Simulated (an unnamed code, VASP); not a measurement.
## La in VASP and in the unnamed code

INCAR

```
PREC = Accurate ; ENCUT = 600
EDIFF = 1E-6 ; ISMEAR = 0
SIGMA = 0.1 ; LREAL = F
LASPH = T ; NELM = 60
ALGO = Normal ; ISIF = 3
LWAVE = F ; LCHARG = F
GGA = RP ; IBRION = 2
NSW = 80 ; EDIFFG = -0.01
```

Contents of KPOINTS:

```
regular mesh
0
Gamma
  6 6 2
```

POSCAR

```
La
1.0
    3.7700000000      0.0000000000      0.0000000000
   -1.8850000000      3.2649157723      0.0000000000
    0.0000000000      0.0000000000     12.1590000000
La
4
Direct
    0.0000000000      0.0000000000      0.0000000000
    0.0000000000      0.0000000000      0.5000000000
    0.3333333333      0.6666666667      0.7500000000
    0.6666666667      0.3333333333      0.2500000000
```

Input for the unnamed code:

```yaml
crystal:
  lattice:
    a: 3.77
    b: 3.77
    c: 12.159
    alpha: 90.0
    beta: 90.0
    gamma: 120.0
  space_group: 194
  atoms:
    - { symbol: La, position: [0.0, 0.0, 0.0] }
    - { symbol: La, position: [0.3333333333333333, 0.6666666666666666, 0.75] }
basis:
  ecutwfc: 450.0
  ecutrho_ratio: 4
kpoints:
  mp_grid:
    grid: [6, 6, 2]
    shift: [0.0, 0.0, 0.0]
hamiltonian:
  xc: rpbe
  dispersion: none
scf:
  max_iter: 80
  n_extra_bands: 6
  occupations:
    method: gaussian
relax:
  cell: {}
```

Alike in both runs: task relaxation of cell and atoms; functional RPBE; k mesh 6 × 6 × 2; no spin polarisation.

```csv
,VASP,unnamed code
version,VASP 6.6.1,unnamed code
potentials or method,"VASP PAW PBE potentials, release 64 (La), cutoff 600 eV","plane waves, PAW"
occupations,"gaussian, width 0.1 eV",gaussian
valence electrons in the cell,44,44
```

|  | VASP | unnamed code | unnamed code less VASP |
| --- | --- | --- | --- |
| relaxed volume (Å³/atom) | 39.33 | 39.26 | -0.076 |
| relaxed length of the cell vector where the two differ most in proportion (Å) | 3.835 | 3.832 | -0.0032 |

VASP's potentials were made for PBE, not for RPBE.

Spin-orbit coupling is off throughout.
